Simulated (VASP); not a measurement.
Set up this calculation in VASP 6.6.1, as the native input.

```yaml
Task: single point
Functional: PBE
Potentials_or_basis: VASP PAW PBE potentials, release 64 (Mo_sv, Se)
Cutoff: 520 eV
k_mesh: 6 × 6 × 12
Occupations: gaussian, width 0.1 eV
Spin: no spin polarisation
Dipole_correction: no
Further_INCAR_settings: ALGO = Normal; EDIFF = 1e-07; NBANDS = 24
```

The structure of MoSe3 lies in POSCAR:

```
MoSe3
1.0
    6.6906103689      0.0000000000      0.0000000000
   -3.3453051845      5.7942385463      0.0000000000
    0.0000000000      0.0000000000      3.0055611715
Mo Se
1 3
Direct
    0.0000000000      0.0000000000      0.0000000000
    0.2992033493      0.0000000000      0.5000000000
    0.0000000000      0.2992033493      0.5000000000
    0.7007966507      0.7007966507      0.5000000000
```

The cell was generated, and may not be a known phase.

These files were run (other wordings do the same):

INCAR

```
ALGO = Normal ; EDIFF = 1E-7
ENCUT = 520 ; GGA = PE
ISIF = 2 ; ISMEAR = 0
LASPH = T ; LCHARG = F
LREAL = F ; LWAVE = F
NBANDS = 24 ; NELM = 80
PREC = Accurate ; SIGMA = 0.1
```

KPOINTS

```
k-points
0
Gamma
  6 6 12
```

Potentials or basis: VASP PAW PBE potentials, release 64 (Mo_sv, Se).

The run is started by

```sh
$ cat potpaw_PBE.64/Mo_sv/POTCAR potpaw_PBE.64/Se/POTCAR > POTCAR
$ mpirun -np 1 vasp_std > vasp.out
```

Results of the run:

```
Pressure               : 0.2 GPa
Largest force          : 0.031 eV/Å
Band gap on the k mesh : zero (bands 16 and 17 overlap by 0.19 eV)
```

It took 71 s on 1 thread of Intel(R) Xeon(R) 6975P-C (Granite Rapids), with other jobs on the host, peak memory 0.31 GiB.
